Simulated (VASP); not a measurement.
# Mo2W3 (Pm-3m) in VASP: further runs

Mo2W3 is run at these levels: PBE; tasks: single point.

All numbers are computed with VASP 6.6.1; they aren't measurements. Logs are shortened: lines on timing, memory, paths and dates and some standing lists are left out, and cuts for length are marked.

## 1. The cell of the first run

Symmetry: Pm-3m, No. 221, cubic system. The conventional cell has a = 4.638 Å, b = 4.638 Å, c = 4.638 Å, α = 90.00°, β = 90.00°, γ = 90.00°. Mo (site symmetry m-3m) has 6 W at 2.32 Å within 3.1 Å. Within 4.3 Å of Mo (site symmetry m-3m) lie 12 W at 3.28 Å and 8 Mo at 4.02 Å. Within 3.1 Å of W (site symmetry 4/mmm) lie 2 Mo at 2.32 Å.

The cell was generated, and may not be a known phase.

## 2. Single point, PBE

INCAR reads:

```
PREC     = Accurate       # precision mode
ENCUT    = 500            # plane-wave cutoff, eV
EDIFF    = 1E-6           # SCF threshold, eV
ISMEAR   = 0              # smearing method
SIGMA    = 0.2            # smearing width, eV
LREAL    = F              # projectors in reciprocal space
LASPH    = T              # aspherical terms in the spheres
NELM     = 120            # most SCF steps
ALGO     = Normal         # electronic algorithm
ISIF     = 2              # what is computed and relaxed
LWAVE    = F              # write WAVECAR
LCHARG   = T              # write CHGCAR
GGA      = PE             # functional
LELF     = T              # ELF
LVHAR    = T            
NBANDS   = 43             # bands
GGA_COMPAT= F
```

KPOINTS reads:

```
regular mesh
0
Gamma
  4 4 4
```

POSCAR reads:

```
Mo2W3
1.0
    4.6380547322      0.0000000000      0.0000000000
    0.0000000000      4.6380547322      0.0000000000
    0.0000000000      0.0000000000      4.6380547322
Mo W
2 3
Direct
    0.5000000000      0.5000000000      0.5000000000
    0.0000000000      0.0000000000      0.0000000000
    0.0000000000      0.5000000000      0.5000000000
    0.5000000000      0.0000000000      0.5000000000
    0.5000000000      0.5000000000      0.0000000000
```

Potentials or basis: VASP PAW PBE potentials, release 64 (Mo_sv, W_sv).

On the command line:

```
cat potpaw_PBE.64/Mo_sv/POTCAR potpaw_PBE.64/W_sv/POTCAR > POTCAR
mpirun -np 1 vasp_std > vasp.out
```

OUTCAR:

```text
PREC = Accurate
   ENCUT = 500
   EDIFF = 1E-6
   ISMEAR = 0
   LREAL = F
   LASPH = T
   NELM = 120
   ISIF = 2
   GGA = PE

 ion  position               nearest neighbor table
   1  0.500  0.500  0.500-   3 2.32   4 2.32   5 2.32   5 2.32   4 2.32   3 2.32
   2  0.000  0.000  0.000-   3 3.28   4 3.28   5 3.28   3 3.28   4 3.28   3 3.28   5 3.28   3 3.28
                             4 3.28   5 3.28   4 3.28   5 3.28
   3  0.000  0.500  0.500-   1 2.32   1 2.32   4 3.28   5 3.28   2 3.28   5 3.28   2 3.28   4 3.28
                             2 3.28   2 3.28   4 3.28   5 3.28   5 3.28   4 3.28
   4  0.500  0.000  0.500-   1 2.32   1 2.32   3 3.28   5 3.28   2 3.28   5 3.28   2 3.28   3 3.28
                             5 3.28   5 3.28   2 3.28   3 3.28   2 3.28   3 3.28
   5  0.500  0.500  0.000-   1 2.32   1 2.32   3 3.28   4 3.28   2 3.28   3 3.28   4 3.28   2 3.28
                             4 3.28   4 3.28   2 3.28   3 3.28   3 3.28   2 3.28

  LATTYP: Found a simple cubic cell.
 ALAT       =     4.6380547322

  Lattice vectors:

 A1 = (   4.6380547322,   0.0000000000,   0.0000000000)
 A2 = (   0.0000000000,   4.6380547322,   0.0000000000)
 A3 = (   0.0000000000,   0.0000000000,   4.6380547322)

Analysis of symmetry for initial positions (statically):
=====================================================================
 Subroutine PRICEL returns:
 Original cell was already a primitive cell.

 Routine SETGRP: Setting up the symmetry group for a
 simple cubic supercell.

 Subroutine GETGRP returns: Found 48 space group operations
 (whereof 48 operations were pure point group operations)
 out of a pool of 48 trial point group operations.

The static configuration has the point symmetry O_h .

Analysis of symmetry for dynamics (positions and initial velocities):
=====================================================================
 Subroutine PRICEL returns:
 Original cell was already a primitive cell.

 Routine SETGRP: Setting up the symmetry group for a
 simple cubic supercell.

 Subroutine GETGRP returns: Found 48 space group operations
 (whereof 48 operations were pure point group operations)
 out of a pool of 48 trial point group operations.

The dynamic configuration has the point symmetry O_h .

 Subroutine INISYM returns: Found 48 space group operations
 (whereof 48 operations are pure point group operations),
 and found     1 'primitive' translations

----------------------------------------------------------------------------------------

                                     Primitive cell

  volume of cell :      99.7718

  direct lattice vectors                    reciprocal lattice vectors
     4.638054732  0.000000000  0.000000000     0.215607632  0.000000000  0.000000000
     0.000000000  4.638054732  0.000000000     0.000000000  0.215607632  0.000000000
     0.000000000  0.000000000  4.638054732     0.000000000  0.000000000  0.215607632

  length of vectors
     4.638054732  4.638054732  4.638054732     0.215607632  0.215607632  0.215607632

  position of ions in fractional coordinates (direct lattice)
     0.500000000  0.500000000  0.500000000
     0.000000000  0.000000000  0.000000000
     0.000000000  0.500000000  0.500000000
     0.500000000  0.000000000  0.500000000
     0.500000000  0.500000000  0.000000000

  ion indices of the primitive-cell ions
   primitive index   ion index
                 1           1
                 2           2
                 3           3
                 4           4
                 5           5

----------------------------------------------------------------------------------------

 KPOINTS: regular mesh

Automatic generation of k-mesh.
 Grid dimensions read from file:
 generate k-points for:    4    4    4

 Generating k-lattice:

  Cartesian coordinates                     Fractional coordinates (reciprocal lattice)
     0.053901908  0.000000000  0.000000000     0.250000000  0.000000000  0.000000000
     0.000000000  0.053901908  0.000000000     0.000000000  0.250000000  0.000000000
     0.000000000  0.000000000  0.053901908     0.000000000  0.000000000  0.250000000

  Length of vectors
     0.053901908  0.053901908  0.053901908

  Shift w.r.t. Gamma in fractional coordinates (k-lattice)
     0.000000000  0.000000000  0.000000000

 Subroutine IBZKPT returns following result:
 ===========================================

 Found     10 irreducible k-points:

 Following reciprocal coordinates:
            Coordinates               Weight
  0.000000  0.000000  0.000000      1.000000
  0.250000  0.000000  0.000000      6.000000
  0.500000  0.000000  0.000000      3.000000
  0.250000  0.250000  0.000000     12.000000
  0.500000  0.250000  0.000000     12.000000
  0.500000  0.500000  0.000000      3.000000
  0.250000  0.250000  0.250000      8.000000
  0.500000  0.250000  0.250000     12.000000
  0.500000  0.500000  0.250000      6.000000
  0.500000  0.500000  0.500000      1.000000
   k-points           NKPTS =     10   k-points in BZ     NKDIM =     10   number of bands    NBANDS=     43
   number of dos      NEDOS =    301   number of ions     NIONS =      5
   total plane-waves  NPLWV =  46656
   dimension x,y,z NGX =    36 NGY =   36 NGZ =   36
   dimension x,y,z NGXF=    72 NGYF=   72 NGZF=   72
   ions per type =               2   3
   NGX,Y,Z   is equivalent  to a cutoff of  12.90, 12.90, 12.90 a.u.
   NGXF,Y,Z  is equivalent  to a cutoff of  25.81, 25.81, 25.81 a.u.
 SYSTEM =  unknown system
   PREC   = accura    normal or accurate (medium, high low for compatibility)
   ISTART =      0    job   : 0-new  1-cont  2-samecut
   ICHARG =      2    charge: 1-file 2-atom 10-const
   ISPIN  =      1    spin polarized calculation?
   LNONCOLLINEAR =      F non collinear calculations
   LSORBIT =      F    spin-orbit coupling
   LASPH  =      T    aspherical Exc in radial PAW
   ENCUT  =  500.0 eV  36.75 Ry    6.06 a.u.   8.46  8.46  8.46*2*pi/ulx,y,z
   NELM   =    120;   NELMIN=  2; NELMDL= -5     # of ELM steps
   EDIFF  = 0.1E-05   stopping-criterion for ELM
   LREAL  =      F    real-space projection
   EDIFFG = 0.1E-04   stopping-criterion for IOM
   NSW    =      0    number of steps for IOM
   IBRION =     -1    ionic relax: 0-MD 1-quasi-New 2-CG
   NFREE  =      0    steps in history (QN), initial steepest desc. (CG)
   ISIF   =      2    stress and relaxation
   ISYM   =      2    0-nonsym 1-usesym 2-fastsym
   POTIM  = 0.5000    time-step for ionic-motion
   TEBEG  =    0.0;   TEEND  =   0.0 temperature during run
   PSTRESS=    0.0 pullay stress
   NELECT =      70.0000    total number of electrons
   NUPDOWN=      -1.0000    fix difference up-down
   EMIN   =  10.00;   EMAX   =-10.00  energy-range for DOS
   EFERMI =   0.00;   METHOD = LEGACY
   ISMEAR =     0;   SIGMA  =   0.20  broadening in eV -4-tet -1-fermi 0-gaus
   EFERMI_NEDOS =   21; number of points for ismear=-14 and -15
   IALGO  =     38    algorithm
   IMIX   =      4    mixing-type and parameters
     AMIX     =   0.40;   BMIX     =  1.00
     AMIX_MAG =   1.60;   BMIX_MAG =  1.00
  volume/ion in A,a.u.               =      19.95       134.66
  Fermi-wavevector in a.u.,A,eV,Ry     =   1.454694  2.748973 28.791759  2.116135
  Thomas-Fermi vector in A             =   2.571815
   LORBIT       =      0    0 simple, 1 ext, 2 COOP (PROOUT), +10 PAW based schemes
   GGA     = PE    functional components
   LHFCALC =     F    Hartree Fock is set to
   AEXX    =    0.0000 exact exchange contribution
   IVDW    =     0    specifies the selected vdW correction
   LEPSILON=     F    determine dielectric tensor
   LRPA    =     F    only Hartree local field effects (RPA)
 non-spin polarized calculation
 Gauss-broadening in eV      SIGMA  =   0.20
  energy-cutoff  :      500.00
  volume of cell :       99.77
 maximum number of plane-waves:      2560
 NGX is ok and might be reduce to    36

 number of electron      69.9999997 magnetization

 Free energy of the ion-electron system (eV)
  ---------------------------------------------------
  ext. energy  EPLUGINS =         0.00000000
  ---------------------------------------------------
  free energy    TOTEN  =       -49.30921159 eV

  energy without entropy =      -49.15652237  energy(sigma->0) =      -49.23286698

 E-fermi :   8.5034     XC(G=0): -12.0354

 val. band max:        8.4838385131   @ k =   0.5000   0.2500   0.0000
 cond. band min:       8.5048504291   @ k =   0.5000   0.2500   0.2500
 fundamental gap:      0.0210119160
 Fermi energy:         8.5034340279

 k-point     1 :       0.0000    0.0000    0.0000
  band No.  band energies     occupation
      1     -65.7745      2.00000
      2     -65.7498      2.00000
      3     -65.7498      2.00000
      4     -52.6750      2.00000
      5     -52.2642      2.00000
      6     -30.9077      2.00000
[... 35 lines left out ...]
     42      11.0055      0.00000
     43      11.0068      0.00000

 k-point     2 :       0.2500    0.0000    0.0000
  band No.  band energies     occupation
      1     -65.7712      2.00000
      2     -65.7526      2.00000
      3     -65.7498      2.00000
      4     -52.6750      2.00000
      5     -52.2713      2.00000
      6     -30.8997      2.00000
[... 35 lines left out ...]
     42      11.0048      0.00000
     43      12.2713      0.00000

 k-point     3 :       0.5000    0.0000    0.0000
  band No.  band energies     occupation
      1     -65.7662      2.00000
      2     -65.7573      2.00000
      3     -65.7498      2.00000
      4     -52.6750      2.00000
      5     -52.2784      2.00000
      6     -30.8916      2.00000
[... 275 lines left out ...]
      6     -30.6016      2.00000
[... 35 lines left out ...]
     42      10.2164      0.00000
     43      10.3428      0.00000

 k-point    10 :       0.5000    0.5000    0.5000
  band No.  band energies     occupation
      1     -65.7572      2.00000
      2     -65.7572      2.00000
      3     -65.7572      2.00000
      4     -52.6749      2.00000
      5     -52.3069      2.00000
      6     -30.3009      2.00000
[... 35 lines left out ...]
     42      10.3290      0.00000
     43      10.3290      0.00000

------------------------ aborting loop because EDIFF is reached ----------------------------------------

  FORCE on cell =-STRESS in cart. coord.  units (eV):
  Direction    XX          YY          ZZ          XY          YZ          ZX
  --------------------------------------------------------------------------------------
  -------------------------------------------------------------------------------------
  Total        0.4419179      0.4419179      0.4419179      0.0000000     -0.0000000      0.0000000
  in kB        7.0965058      7.0965058      7.0965058      0.0000000     -0.0000000      0.0000000
  external PRESSURE =       7.0965058 kB  Pullay stress =       0.0000000 kB

 VOLUME and BASIS-vectors are now :
 -----------------------------------------------------------------------------
  energy-cutoff  :      500.00
  volume of cell :       99.77
      direct lattice vectors                 reciprocal lattice vectors
     4.638054732  0.000000000  0.000000000     0.215607632  0.000000000  0.000000000
     0.000000000  4.638054732  0.000000000     0.000000000  0.215607632  0.000000000
     0.000000000  0.000000000  4.638054732     0.000000000  0.000000000  0.215607632

 POSITION                                       TOTAL-FORCE (eV/Angst)
 -----------------------------------------------------------------------------------
      2.31903      2.31903      2.31903         0.000000      0.000000      0.000000
      0.00000      0.00000      0.00000         0.000000      0.000000      0.000000
      0.00000      2.31903      2.31903         0.000000      0.000000      0.000000
      2.31903      0.00000      2.31903         0.000000      0.000000      0.000000
      2.31903      2.31903      0.00000         0.000000      0.000000      0.000000
 -----------------------------------------------------------------------------------
    total drift:                                0.000000      0.000000      0.000000

  FREE ENERGIE OF THE ION-ELECTRON SYSTEM (eV)
  ---------------------------------------------------
  free  energy   TOTEN  =       -49.3092115935 eV

  energy  without entropy=      -49.1565223734  energy(sigma->0) =      -49.23286698
```

It took 46 s on 1 thread of Intel Xeon 8481C, shared host; peak memory 0.21 GiB.

What came out:

```yaml
Free_energy: -49.3092 eV
Pressure: 0.7 GPa
Band_gap_on_the_k_mesh: zero (bands 35 and 36 overlap by 1.72 eV)
```

Levels at points of the mesh, in eV from the Fermi level:
```csv
k point,band 33,band 34,band 35,band 36,band 37,band 38
"(0.00, 0.00, 0.00)",1.32,1.32,1.32,1.44,1.44,2.36
"(0.50, 0.00, 0.00)",-0.22,0.05,0.05,0.23,0.23,0.48
"(0.50, 0.50, 0.00)",-0.90,-0.09,-0.09,-0.03,0.15,0.16
"(0.50, 0.50, 0.50)",-0.49,-0.49,-0.49,-0.40,-0.40,0.17
```

Caveat: spin-orbit coupling is left out, which moves the levels of the heavy elements.

## 3. Single point, PBE

This run uses another cell than the first one, of 19.91 Å³/atom.

INCAR reads:

```
SYSTEM = Mo2W3
PREC = Accurate
ENCUT = 500
EDIFF = 1E-6
ISMEAR = 0
SIGMA = 0.2
LREAL = .FALSE.
LASPH = .TRUE.
NELM = 120
ALGO = Normal
ISIF = 2
LWAVE = .FALSE.
LCHARG = .FALSE.
GGA = PE
NBANDS = 43
GGA_COMPAT = .FALSE.
```

KPOINTS reads:

```
Automatic mesh
0
G
  4 4 4
  0 0 0
```

POSCAR reads:

```
Mo2W3
1.0
    4.6347455204      0.0000000000      0.0000000000
    0.0000000000      4.6347455204      0.0000000000
    0.0000000000      0.0000000000      4.6347455204
Mo W
2 3
Direct
    0.5000000000      0.5000000000      0.5000000000
    0.0000000000      0.0000000000      0.0000000000
    0.5000000000      0.0000000000      0.0000000000
    0.0000000000      0.5000000000      0.0000000000
    0.0000000000      0.0000000000      0.5000000000
```

Potentials or basis: VASP PAW PBE potentials, release 64 (Mo_sv, W_sv).

On the command line:

```
cat potpaw_PBE.64/Mo_sv/POTCAR potpaw_PBE.64/W_sv/POTCAR > POTCAR
mpirun -np 1 vasp_std > vasp.out
```

Wall time 45 s (1 thread of Intel Xeon 8481C, shared host); peak memory 0.21 GiB.

The run converged. Its results:

```
Free energy            : -49.3080 eV
Pressure               : 1.1 GPa
Band gap on the k mesh : zero (bands 35 and 36 overlap by 1.72 eV)
```

Levels at points of the mesh, in eV from the Fermi level:
```tsv
k point	band 31	band 32	band 33	band 34	band 35	band 36	band 37	band 38	band 39	band 40
(0.00, 0.00, 0.00)	-1.31	-1.31	1.32	1.32	1.32	1.44	1.44	2.37	2.37	2.37
(0.50, 0.00, 0.00)	-1.81	-1.35	-0.21	0.05	0.05	0.23	0.23	0.48	0.53	1.51
(0.50, 0.50, 0.00)	-1.36	-1.17	-0.90	-0.09	-0.09	-0.03	0.15	0.15	0.30	0.30
(0.50, 0.50, 0.50)	-0.61	-0.61	-0.49	-0.49	-0.49	-0.40	-0.40	0.18	1.67	1.67
```

Caveat: spin-orbit coupling is left out, which moves the levels of the heavy elements.

The gap in the log of VASP goes by the Fermi energy; the results here count the filled bands.